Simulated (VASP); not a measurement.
# MgS (Fm-3m) in VASP: single point with r2SCAN

Aim: the single point of MgS with r2SCAN.

Everything below comes from runs of VASP 6.6.1. Logs are shortened: lines on timing, memory, paths and dates and some standing lists are left out, and cuts for length are marked.

### Step 1. The cell of the first run

Symmetry: Fm-3m, No. 225, cubic system. Conventional cell: a = 5.302 Å, b = 5.302 Å, c = 5.302 Å, α = 90.00°, β = 90.00°, γ = 90.00°. Mg (site symmetry m-3m) has 6 S at 2.65 Å within 3.5 Å. S (site symmetry m-3m) has 6 Mg at 2.65 Å within 3.5 Å.

### Step 2. Single point, r2SCAN

Contents of POSCAR:

```
MgS
1.0
    0.0000000000      2.6507510000      2.6507510000
    2.6507510000      0.0000000000      2.6507510000
    2.6507510000      2.6507510000      0.0000000000
Mg S
1 1
Direct
    0.0000000000      0.0000000000      0.0000000000
    0.5000000000      0.5000000000      0.5000000000
```

Contents of INCAR.step1:

```
PREC = Accurate
ENCUT = 660
ISMEAR = 1
SIGMA = 0.0729
LREAL = False
LASPH = True
NELM = 120
NBANDS = 11
GGA = PE
ALGO = Normal
EDIFF = 1E-5
LWAVE = True
LCHARG = False
GGA_COMPAT = False
```

Contents of INCAR.step2:

```
PREC = Accurate
ENCUT = 660
EDIFF = 1E-6
ISMEAR = 1
SIGMA = 0.0729
LREAL = False
LASPH = True
NELM = 120
ALGO = Normal
ISIF = 2
LWAVE = False
LCHARG = True
METAGGA = R2SCAN
LMIXTAU = True
LELF = True
LVHAR = True
NBANDS = 11
ISTART = 1
GGA_COMPAT = False
```

Contents of KPOINTS:

```
regular mesh
0
Gamma
  8 8 8
```

Potentials or basis: VASP PAW PBE potentials, release 64 (Mg, S).

Started as:

```sh
> cat potpaw_PBE.64/Mg/POTCAR potpaw_PBE.64/S/POTCAR > POTCAR
> cp INCAR.step1 INCAR
> mpirun -np 1 vasp_std > vasp.out
> cp INCAR.step2 INCAR
> mpirun -np 1 vasp_std > vasp.out
```

OUTCAR:

```text
PREC = Accurate
   ENCUT = 660
   EDIFF = 1E-6
   ISMEAR = 1
   LREAL = False
   LASPH = True
   NELM = 120
   ISIF = 2
   METAGGA = R2SCAN
   ISTART = 1

 ion  position               nearest neighbor table
   1  0.000  0.000  0.000-   2 2.65   2 2.65   2 2.65   2 2.65   2 2.65   2 2.65
   2  0.500  0.500  0.500-   1 2.65   1 2.65   1 2.65   1 2.65   1 2.65   1 2.65

  LATTYP: Found a face centered cubic cell.
 ALAT       =     5.3015020000

  Lattice vectors:

 A1 = (   0.0000000000,   2.6507510000,   2.6507510000)
 A2 = (   2.6507510000,   0.0000000000,   2.6507510000)
 A3 = (   2.6507510000,   2.6507510000,   0.0000000000)

Analysis of symmetry for initial positions (statically):
=====================================================================
 Subroutine PRICEL returns:
 Original cell was already a primitive cell.

 Routine SETGRP: Setting up the symmetry group for a
 face centered cubic supercell.

 Subroutine GETGRP returns: Found 48 space group operations
 (whereof 48 operations were pure point group operations)
 out of a pool of 48 trial point group operations.

The static configuration has the point symmetry O_h .

Analysis of symmetry for dynamics (positions and initial velocities):
=====================================================================
 Subroutine PRICEL returns:
 Original cell was already a primitive cell.

 Routine SETGRP: Setting up the symmetry group for a
 face centered cubic supercell.

 Subroutine GETGRP returns: Found 48 space group operations
 (whereof 48 operations were pure point group operations)
 out of a pool of 48 trial point group operations.

The dynamic configuration has the point symmetry O_h .

 Subroutine INISYM returns: Found 48 space group operations
 (whereof 48 operations are pure point group operations),
 and found     1 'primitive' translations

----------------------------------------------------------------------------------------

                                     Primitive cell

  volume of cell :      37.2509

  direct lattice vectors                    reciprocal lattice vectors
     0.000000000  2.650751000  2.650751000    -0.188625789  0.188625789  0.188625789
     2.650751000  0.000000000  2.650751000     0.188625789 -0.188625789  0.188625789
     2.650751000  2.650751000  0.000000000     0.188625789  0.188625789 -0.188625789

  length of vectors
     3.748728015  3.748728015  3.748728015     0.326709451  0.326709451  0.326709451

  position of ions in fractional coordinates (direct lattice)
     0.000000000  0.000000000  0.000000000
     0.500000000  0.500000000  0.500000000

  ion indices of the primitive-cell ions
[... 80 lines left out ...]
   NFREE  =      0    steps in history (QN), initial steepest desc. (CG)
   ISIF   =      2    stress and relaxation
   ISYM   =      2    0-nonsym 1-usesym 2-fastsym
   POTIM  = 0.5000    time-step for ionic-motion
   TEBEG  =    0.0;   TEEND  =   0.0 temperature during run
   PSTRESS=    0.0 pullay stress
   NELECT =       8.0000    total number of electrons
   NUPDOWN=      -1.0000    fix difference up-down
   EMIN   =  10.00;   EMAX   =-10.00  energy-range for DOS
   EFERMI =   0.00;   METHOD = LEGACY
   ISMEAR =     1;   SIGMA  =   0.07  broadening in eV -4-tet -1-fermi 0-gaus
   EFERMI_NEDOS =   21; number of points for ismear=-14 and -15
   IALGO  =     38    algorithm
   IMIX   =      4    mixing-type and parameters
     AMIX     =   0.40;   BMIX     =  1.00
     AMIX_MAG =   1.60;   BMIX_MAG =  1.00
  volume/ion in A,a.u.               =      18.63       125.69
  Fermi-wavevector in a.u.,A,eV,Ry     =   0.980376  1.852642 13.077058  0.961137
  Thomas-Fermi vector in A             =   2.111301
   LORBIT       =      0    0 simple, 1 ext, 2 COOP (PROOUT), +10 PAW based schemes
   METAGGA = R2SCAN    functional components
   LHFCALC =     F    Hartree Fock is set to
   AEXX    =    0.0000 exact exchange contribution
   IVDW    =     0    specifies the selected vdW correction
   LEPSILON=     F    determine dielectric tensor
   LRPA    =     F    only Hartree local field effects (RPA)
 non-spin polarized calculation
 Methfessel and Paxton  Order N= 1 SIGMA  =   0.07
  energy-cutoff  :      660.00
  volume of cell :       37.25
 maximum number of plane-waves:      1459
   NGX = 15   NGY = 15   NGZ = 15

 number of electron       7.9999999 magnetization

 Free energy of the ion-electron system (eV)
  ---------------------------------------------------
  ext. energy  EPLUGINS =         0.00000000
  ---------------------------------------------------
  free energy    TOTEN  =       -15.47923047 eV

  energy without entropy =      -15.47940728  energy(sigma->0) =      -15.47928940

 E-fermi :   3.0471     XC(G=0):  -9.8442

 val. band max:        3.0094962828   @ k =   0.0000   0.0000   0.0000
 cond. band min:       6.3184876160   @ k =   0.5000   0.5000   0.0000
 fundamental gap:      3.3089913332
 Fermi energy:         3.0471406945

 k-point     1 :       0.0000    0.0000    0.0000
  band No.  band energies     occupation
      1      -9.8587      2.00000
      2       3.0095      1.75795
      3       3.0095      1.75795
      4       3.0095      1.75793
      5       7.1676      0.00000
      6      11.5710      0.00000
      7      11.5710      0.00000
      8      11.5710      0.00000
      9      13.8791      0.00000
     10      13.8791      0.00000
     11      16.3897      0.00000
[... 309 lines left out ...]
 k-point    24 :      -0.3750    0.2500    0.1250
  band No.  band energies     occupation
      1      -8.4861      2.00000
      2      -1.0613      2.00000
      3       1.0097      2.00000
      4       1.9345      2.00000
      5       9.0854      0.00000
      6       9.6589      0.00000
      7      11.9224      0.00000
      8      12.9544      0.00000
      9      15.8748      0.00000
     10      16.8887      0.00000
     11      19.0739      0.00000

 [... further k-points ...]
[... 5 lines left out ...]
  --------------------------------------------------------------------------------------
  -------------------------------------------------------------------------------------
  Total       -1.0264579     -1.0264579     -1.0264579     -0.0000000     -0.0000000      0.0000000
  in kB      -44.1483952    -44.1483952    -44.1483952     -0.0000000     -0.0000000      0.0000000
  external PRESSURE =     -44.1483952 kB  Pullay stress =       0.0000000 kB

 VOLUME and BASIS-vectors are now :
 -----------------------------------------------------------------------------
  energy-cutoff  :      660.00
  volume of cell :       37.25
      direct lattice vectors                 reciprocal lattice vectors
     0.000000000  2.650751000  2.650751000    -0.188625789  0.188625789  0.188625789
     2.650751000  0.000000000  2.650751000     0.188625789 -0.188625789  0.188625789
     2.650751000  2.650751000  0.000000000     0.188625789  0.188625789 -0.188625789

 POSITION                                       TOTAL-FORCE (eV/Angst)
 -----------------------------------------------------------------------------------
      0.00000      0.00000      0.00000         0.000000      0.000000      0.000000
      2.65075      2.65075      2.65075        -0.000000     -0.000000     -0.000000
 -----------------------------------------------------------------------------------
    total drift:                               -0.000000     -0.000000      0.000000

  FREE ENERGIE OF THE ION-ELECTRON SYSTEM (eV)
  ---------------------------------------------------
  free  energy   TOTEN  =       -15.4792304657 eV

  energy  without entropy=      -15.4794072771  energy(sigma->0) =      -15.47928940
```

Wall time 60 s (1 thread of Intel Xeon (Emerald Rapids), shared host); peak memory 0.19 GiB.

What came out:

```
Free energy            : -15.4792 eV
Pressure               : -4.4 GPa
Band gap on the k mesh : 3.31 eV (least direct gap 4.16 eV)
```

Caveat: the cell stands under tension; the PAW data sets were made with another functional, which shifts forces and pressure a little.
